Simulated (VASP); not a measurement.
A run of VASP 6.6.1 is set up as follows.

Contents of INCAR:

```
SYSTEM = SiRu
PREC = Accurate
ENCUT = 520
EDIFF = 1E-6
ISMEAR = 0
SIGMA = 0.1
LREAL = .False.
LASPH = .True.
NELM = 100
ALGO = Normal
ISIF = 2
LWAVE = .False.
LCHARG = .False.
GGA = PE
NBANDS = 16
```

The input KPOINTS:

```
regular mesh
0
Gamma
  14 14 14
  0 0 0
```

File POSCAR:

```
SiRu
1.0
    3.1121279127      0.0000000000      0.0000000000
    0.0000000000      2.8999715488      0.0000000000
    0.0000000000      0.0000000000      2.8999715488
Si Ru
1 1
Direct
    0.5000000000      0.5000000000      0.5000000000
    0.0000000000      0.0000000000      0.0000000000
```

Potentials or basis: VASP PAW PBE potentials, release 64 (Si, Ru_pv).

Launch:

```sh
$ cat potpaw_PBE.64/Si/POTCAR potpaw_PBE.64/Ru_pv/POTCAR > POTCAR
$ mpirun -np 1 vasp_std > vasp.out
```

What does it give for the pressure?

-7.0 GPa.

Estimate the band gap on the k mesh.

zero (band 9 reaches 13.57 eV, above the bottom of band 10 at 12.22 eV).

Stress tensor (GPa, compression positive):
```
-21.02   0.00   0.00
  0.00  -0.03   0.00
  0.00   0.00  -0.03
```

Caveat: the cell differs from its parent crystal (uniaxial strain along a: +6.0 %, then relaxed in part).

The PBE single point behind this (2 atoms in its input) took 36 s of wall time on one MPI rank of Intel Xeon Platinum 8488C (Sapphire Rapids). The host was shared with other jobs.
